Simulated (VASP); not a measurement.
Runs of VASP 6.6.1 on CsH. The structure is that of space group F-43m (No. 216), or close to it. The cells are those of the table. 

```csv
level,cell,k mesh,cutoff (eV),smearing,grid for exact exchange (PRECFOCK),share of exact exchange,screening parameter,gap on the mesh (eV),pressure (GPa),largest force (eV/Å)
r2SCAN,"a = 4.926 Å, angles 60.2°, 2 atoms",6 × 6 × 6,520,gaussian 0.01 eV,-,-,-,3.15,0.0,0.01
HSE06,"a = 4.926 Å, angles 60.2°, 2 atoms",4 × 4 × 4,520,gaussian 0.01 eV,Normal,0.25,0.2079 1/Å,(a),0.0,0.01
PBE,"a = 4.844 Å, angles 60.0°, 2 atoms",6 × 6 × 6,500,fermi-dirac 0.02 eV,-,-,-,2.84,0.5,-
r2SCAN,"a = 4.943 Å, angles 60.0°, 2 atoms",6 × 6 × 6,520,gaussian 0.01 eV,-,-,-,3.15,0.0,-
PBE,"a = 4.959, b = 4.959, c = 4.918 Å, angles 60.3, 60.3, 59.5°, 2 atoms",6 × 6 × 6,500,fermi-dirac 0.02 eV,-,-,-,2.86,0.0,-
HSE06,"a = 4.844 Å, angles 60.0°, 2 atoms",4 × 4 × 4,520,gaussian 0.01 eV,Normal,0.25,0.2079 1/Å,3.75,0.4,-
r2SCAN,"a = 4.844 Å, angles 60.0°, 2 atoms",6 × 6 × 6,520,gaussian 0.01 eV,-,-,-,(b),0.5,-
PBE,"a = 4.943 Å, angles 60.0°, 2 atoms",4 × 4 × 4,500,gaussian 0.01 eV,-,-,-,2.87,0.0,-
```

Alike in all rows: task single point; potentials or basis VASP PAW PBE potentials, release 64 (Cs_sv, H); no spin polarisation.

Task: Estimate the missing entries.

Result: (a) 3.78; (b) 3.10.

Caveats: the structure was generated, so it needn't be the stable form of CsH; spin-orbit coupling is left out, which moves the levels of the heavy elements; the PAW data sets were made with another functional, which shifts forces and pressure a little (at least some runs).

A k mesh can miss the band edges, and the runs leave out spin-orbit coupling on Cs.

Wall-clock times with 2 atoms in the input: PBE single point (3 runs), 11 to 38 s each; r2SCAN single point (3 runs), 24 to 66 s each; HSE06 single point (2 runs), 2.1 to 3.5 min each. They ran on one MPI rank of various Intel Xeon processors. Launch command: `mpirun -np 1 vasp_std > vasp.out`. This isn't a like-for-like benchmark. The hosts were shared, so the times are rough.
